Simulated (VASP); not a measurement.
# Cs3AlP6 (Fm-3m) in VASP: settings compared

The runs below take Cs3AlP6 through single point, with PBEsol, PBE+D4.

All numbers are computed with VASP 6.6.1; they aren't measurements. Logs are shortened: lines on timing, memory, paths and dates and some standing lists are left out, and cuts for length are marked.

### Step 1. The cell of the first run

The structure is cubic, space group Fm-3m (No. 225). The conventional cell has a = 9.972 Å, b = 9.972 Å, c = 9.972 Å, α = 90.00°, β = 90.00°, γ = 90.00°. Cs (site symmetry -43m) has 12 P at 3.57 Å and 4 Cs at 4.32 Å and 4 Al at 4.32 Å within 4.7 Å. Cs (site symmetry m-3m) has 6 P at 3.06 Å within 4.0 Å. Al (site symmetry m-3m) has 6 P at 1.93 Å within 2.6 Å. P (site symmetry 4mm) has 1 Al at 1.93 Å within 2.6 Å.

### Step 2. Single point, PBEsol

The input, INCAR:

```
ALGO = Normal
EDIFF = 1E-6
ENCUT = 500
GGA = PS
GGA_COMPAT = F
ISIF = 2
ISMEAR = -1
LASPH = T
LCHARG = F
LREAL = F
LWAVE = F
NBANDS = 41
NELM = 120
PREC = Accurate
SIGMA = 0.0379
```

The input, KPOINTS:

```
k-points
0
Gamma
  3 3 3
```

The input, POSCAR:

```
Cs3AlP6
1.0
    0.0000000000      4.9860350000      4.9860350000
    4.9860350000      0.0000000000      4.9860350000
    4.9860350000      4.9860350000      0.0000000000
Cs Al P
3 1 6
Direct
    0.7500000000      0.7500000000      0.7500000000
    0.2500000000      0.2500000000      0.2500000000
    0.0000000000      0.0000000000      0.0000000000
    0.5000000000      0.5000000000      0.5000000000
    0.3067000000      0.6933000000      0.6933000000
    0.6933000000      0.3067000000      0.6933000000
    0.6933000000      0.3067000000      0.3067000000
    0.3067000000      0.6933000000      0.3067000000
    0.6933000000      0.6933000000      0.3067000000
    0.3067000000      0.3067000000      0.6933000000
```

Potentials or basis: VASP PAW PBE potentials, release 64 (Cs_sv, Al, P).

On the command line:

```sh
$ cat potpaw_PBE.64/Cs_sv/POTCAR potpaw_PBE.64/Al/POTCAR potpaw_PBE.64/P/POTCAR > POTCAR
$ mpirun -np 1 vasp_std > vasp.out
```

OUTCAR:

```text
EDIFF = 1E-6
   ENCUT = 500
   GGA = PS
   ISIF = 2
   ISMEAR = -1
   LASPH = T
   LREAL = F
   NELM = 120
   PREC = Accurate

 ion  position               nearest neighbor table
   1  0.750  0.750  0.750-
   2  0.250  0.250  0.250-
   3  0.000  0.000  0.000-   5 3.06   6 3.06   7 3.06   8 3.06   9 3.06  10 3.06
   4  0.500  0.500  0.500-   5 1.93   6 1.93   7 1.93   8 1.93   9 1.93  10 1.93
   5  0.307  0.693  0.693-   4 1.93   6 2.73   8 2.73   9 2.73  10 2.73   3 3.06
   6  0.693  0.307  0.693-   4 1.93   5 2.73   7 2.73   9 2.73  10 2.73   3 3.06
   7  0.693  0.307  0.307-   4 1.93   6 2.73   8 2.73   9 2.73  10 2.73   3 3.06
   8  0.307  0.693  0.307-   4 1.93   5 2.73   7 2.73   9 2.73  10 2.73   3 3.06
   9  0.693  0.693  0.307-   4 1.93   5 2.73   6 2.73   7 2.73   8 2.73   3 3.06
  10  0.307  0.307  0.693-   4 1.93   5 2.73   6 2.73   7 2.73   8 2.73   3 3.06

  LATTYP: Found a face centered cubic cell.
 ALAT       =     9.9720700000

  Lattice vectors:

 A1 = (   0.0000000000,   4.9860350000,   4.9860350000)
 A2 = (   4.9860350000,   0.0000000000,   4.9860350000)
 A3 = (   4.9860350000,   4.9860350000,   0.0000000000)

Analysis of symmetry for initial positions (statically):
=====================================================================
 Subroutine PRICEL returns:
 Original cell was already a primitive cell.

 Routine SETGRP: Setting up the symmetry group for a
 face centered cubic supercell.

 Subroutine GETGRP returns: Found 48 space group operations
 (whereof 48 operations were pure point group operations)
 out of a pool of 48 trial point group operations.

The static configuration has the point symmetry O_h .

Analysis of symmetry for dynamics (positions and initial velocities):
=====================================================================
 Subroutine PRICEL returns:
 Original cell was already a primitive cell.

 Routine SETGRP: Setting up the symmetry group for a
 face centered cubic supercell.

 Subroutine GETGRP returns: Found 48 space group operations
 (whereof 48 operations were pure point group operations)
 out of a pool of 48 trial point group operations.

The dynamic configuration has the point symmetry O_h .

[... 95 lines left out ...]
   EDIFFG = 0.1E-04   stopping-criterion for IOM
   NSW    =      0    number of steps for IOM
   IBRION =     -1    ionic relax: 0-MD 1-quasi-New 2-CG
   NFREE  =      0    steps in history (QN), initial steepest desc. (CG)
   ISIF   =      2    stress and relaxation
   ISYM   =      2    0-nonsym 1-usesym 2-fastsym
   POTIM  = 0.5000    time-step for ionic-motion
   TEBEG  =    0.0;   TEEND  =   0.0 temperature during run
   PSTRESS=    0.0 pullay stress
   NELECT =      60.0000    total number of electrons
   NUPDOWN=      -1.0000    fix difference up-down
   EMIN   =  10.00;   EMAX   =-10.00  energy-range for DOS
   EFERMI =   0.00;   METHOD = LEGACY
   ISMEAR =    -1;   SIGMA  =   0.04  broadening in eV -4-tet -1-fermi 0-gaus
   EFERMI_NEDOS =   21; number of points for ismear=-14 and -15
   IALGO  =     38    algorithm
   IMIX   =      4    mixing-type and parameters
     AMIX     =   0.40;   BMIX     =  1.00
     AMIX_MAG =   1.60;   BMIX_MAG =  1.00
  volume/ion in A,a.u.               =      24.79       167.30
  Fermi-wavevector in a.u.,A,eV,Ry     =   1.020219  1.927934 14.161571  1.040846
  Thomas-Fermi vector in A             =   2.153776
   LORBIT       =      0    0 simple, 1 ext, 2 COOP (PROOUT), +10 PAW based schemes
   GGA     = PS    functional components
   LHFCALC =     F    Hartree Fock is set to
   AEXX    =    0.0000 exact exchange contribution
   IVDW    =     0    specifies the selected vdW correction
   LEPSILON=     F    determine dielectric tensor
   LRPA    =     F    only Hartree local field effects (RPA)
 non-spin polarized calculation
  energy-cutoff  :      500.00
  volume of cell :      247.91
 maximum number of plane-waves:      6302
 NGX is ok and might be reduce to    54

 number of electron      59.9999998 magnetization

 Free energy of the ion-electron system (eV)
  ---------------------------------------------------
  ext. energy  EPLUGINS =         0.00000000
  ---------------------------------------------------
  free energy    TOTEN  =       -28.13548802 eV

  energy without entropy =      -28.09941994  energy(sigma->0) =      -28.11745398

 E-fermi :   4.1799     XC(G=0):  -9.5302

 val. band max:        4.1454872925   @ k =  -0.3333   0.3333   0.0000
 cond. band min:       4.2830586176   @ k =   0.3333   0.3333   0.0000
 fundamental gap:      0.1375713251
 Fermi energy:         4.1799091275

 k-point     1 :       0.0000    0.0000    0.0000
  band No.  band energies     occupation
      1     -17.1551      2.00000
      2     -17.0050      2.00000
      3     -16.9847      2.00000
      4     -10.1872      2.00000
      5      -6.8644      2.00000
      6      -6.8644      2.00000
[... 165 lines left out ...]
     40       9.3009      0.00000
     41       9.3645      0.00000

------------------------ aborting loop because EDIFF is reached ----------------------------------------

  FORCE on cell =-STRESS in cart. coord.  units (eV):
  Direction    XX          YY          ZZ          XY          YZ          ZX
  --------------------------------------------------------------------------------------
  -------------------------------------------------------------------------------------
  Total       34.4115656     34.4115656     34.4115656      0.0000000      0.0000000     -0.0000000
  in kB      222.3919435    222.3919435    222.3919435      0.0000000      0.0000000     -0.0000000
  external PRESSURE =     222.3919435 kB  Pullay stress =       0.0000000 kB

 VOLUME and BASIS-vectors are now :
 -----------------------------------------------------------------------------
  energy-cutoff  :      500.00
  volume of cell :      247.91
      direct lattice vectors                 reciprocal lattice vectors
     0.000000000  4.986035000  4.986035000    -0.100280082  0.100280082  0.100280082
     4.986035000  0.000000000  4.986035000     0.100280082 -0.100280082  0.100280082
     4.986035000  4.986035000  0.000000000     0.100280082  0.100280082 -0.100280082

 POSITION                                       TOTAL-FORCE (eV/Angst)
 -----------------------------------------------------------------------------------
      7.47905      7.47905      7.47905        -0.000000      0.000000     -0.000000
      2.49302      2.49302      2.49302        -0.000000      0.000000     -0.000000
      0.00000      0.00000      0.00000        -0.000000     -0.000000     -0.000000
      4.98604      4.98604      4.98604        -0.000000     -0.000000     -0.000000
      6.91364      4.98604      4.98604         7.007913     -0.000000     -0.000000
      4.98604      6.91364      4.98604        -0.000000      7.007913     -0.000000
      3.05843      4.98604      4.98604        -7.007913     -0.000000     -0.000000
      4.98604      3.05843      4.98604        -0.000000     -7.007913     -0.000000
      4.98604      4.98604      6.91364        -0.000000     -0.000000      7.007913
      4.98604      4.98604      3.05843        -0.000000     -0.000000     -7.007913
 -----------------------------------------------------------------------------------
    total drift:                                0.000000      0.000000      0.000000

  FREE ENERGIE OF THE ION-ELECTRON SYSTEM (eV)
  ---------------------------------------------------
  free  energy   TOTEN  =       -28.1354880208 eV

  energy  without entropy=      -28.0994199439  energy(sigma->0) =      -28.11745398
```

OSZICAR:

```text
N       E                     dE             d eps       ncg     rms          rms(c)
DAV:   1     0.324396020957E+03    0.32440E+03   -0.25112E+04   328   0.123E+03
DAV:   2    -0.238866397774E+01   -0.32678E+03   -0.31530E+03   413   0.202E+02
DAV:   3    -0.311726185189E+02   -0.28784E+02   -0.28044E+02   408   0.628E+01
DAV:   4    -0.317292914358E+02   -0.55667E+00   -0.55270E+00   392   0.103E+01
DAV:   5    -0.317397230450E+02   -0.10432E-01   -0.10421E-01   438   0.136E+00    0.130E+01
DAV:   6    -0.280278053739E+02    0.37119E+01   -0.12515E+01   375   0.127E+01    0.652E+00
DAV:   7    -0.281811687811E+02   -0.15336E+00   -0.30315E+00   392   0.533E+00    0.333E+00
DAV:   8    -0.281418851846E+02    0.39284E-01   -0.25561E-01   368   0.188E+00    0.165E+00
DAV:   9    -0.281352192975E+02    0.66659E-02   -0.52824E-02   383   0.944E-01    0.392E-01
DAV:  10    -0.281355202482E+02   -0.30095E-03   -0.46623E-03   415   0.262E-01    0.450E-01
DAV:  11    -0.281355958993E+02   -0.75651E-04   -0.51082E-04   422   0.873E-02    0.229E-01
DAV:  12    -0.281354859557E+02    0.10994E-03   -0.39763E-04   388   0.814E-02    0.150E-01
DAV:  13    -0.281354915804E+02   -0.56247E-05   -0.49462E-05   384   0.265E-02    0.517E-02
DAV:  14    -0.281354877548E+02    0.38256E-05   -0.11530E-05   383   0.134E-02    0.143E-02
DAV:  15    -0.281354880208E+02   -0.26598E-06   -0.36964E-06   373   0.663E-03
   1 F= -.28135488E+02 E0= -.28117454E+02  d E =-.360681E-01
```

Wall time 92 s (1 thread of Intel Xeon 8481C, shared host); peak memory 0.4 GiB.

Results:

```
Free energy            : -28.1355 eV
Pressure               : 22.2 GPa
Largest force          : 7.008 eV/Å
Band gap on the k mesh : zero (bands 30 and 31 overlap by 0.44 eV)
```

Forces in eV/Å, atoms in the order of the input:
```
Cs   0.000  0.000  0.000
Cs   0.000  0.000  0.000
Cs   0.000  0.000  0.000
Al   0.000  0.000  0.000
P    7.008  0.000  0.000
P    0.000  7.008  0.000
P   -7.008  0.000  0.000
P    0.000 -7.008  0.000
P    0.000  0.000  7.008
P    0.000  0.000 -7.008
```

Levels at points of the mesh, in eV from the Fermi level:
```csv
k point,band 28,band 29,band 30,band 31,band 32,band 33
"(0.00, 0.00, 0.00)",-0.26,-0.26,-0.26,0.94,0.94,0.94
```

Caveat: the k points lie up to 0.36 Å⁻¹ apart; the PAW data sets were made with another functional, which shifts forces and pressure a little; spin-orbit coupling is left out, which moves the levels of the heavy elements.

[end of part 1 of 2]

The gap in the log of VASP goes by the Fermi energy; the results here count the filled bands.